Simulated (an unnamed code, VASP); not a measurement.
One calculation of Ga2As, two programs

```xyz
6
Lattice="4.0785 0.0000 0.0000 0.0000 4.0785 0.0000 0.0000 0.0000 6.2230" Properties=species:S:1:pos:R:3 pbc="T T T"
Ga    0.0000    0.0000    0.0000
Ga    2.0393    2.0393    0.0000
Ga    0.0000    2.0393    1.6802
Ga    2.0393    0.0000    4.5428
As    0.0000    2.0393    4.3561
As    2.0393    0.0000    1.8669
```

Alike in both runs: task relaxation of cell and atoms; functional PBE; k mesh 4 × 4 × 4; occupations gaussian, width 0.1 eV; no spin polarisation.

|  | VASP | unnamed code |
| --- | --- | --- |
| version | VASP 6.6.1 | unnamed code |
| potentials or method | VASP PAW PBE potentials, release 64 (Ga_d, As), cutoff 600 eV | scalar-relativistic, plane waves, PAW |
| valence electrons in the cell | 62 | 82 |

The unnamed code gave:

| Quantity | Value |
| --- | --- |
| gap on the k mesh at the Fermi level, each at its own relaxed structure (eV) | none |
| relaxed volume (Å³/atom) | 19.83 |
| relaxed cell length with the largest relative difference (Å) | 7.297 |

**Question.** Estimate VASP's values.

**Answer.** gap on the k mesh at the Fermi level, each at its own relaxed structure (eV): none; relaxed volume (Å³/atom): 19.96; relaxed cell length with the largest relative difference (Å): 7.614.

A gap of «none» marks a metal or a gap that the smearing closes. VASP's potentials hold 62 valence electrons a cell and the unnamed code's 82, so a difference there can come from the potentials and not from the codes.

The k mesh is coarse, so the values compare programs but aren't converged. Noted on VASP's run: the volume moved by over 15 %.

Cost of the runs:

|  | VASP | unnamed code |
| --- | --- | --- |
| wall time | not given | 42 s |
| run on | 1 core | 1 thread |
| processor | Intel Xeon 6975P-C (Granite Rapids) | Intel Xeon 6975P-C (Granite Rapids) |
| launch command | `mpirun -np 1 vasp_std > vasp.out` | `dft run input.yaml --threads 1 --pin off --max-ram 2560MiB --backend cpu --events-out ev --progress --plain --runs-dir out` |

Each run was timed once on a shared host, so it is rough. The unnamed code's time covers its whole relaxation, of 10 steps. The unnamed code was a development build.
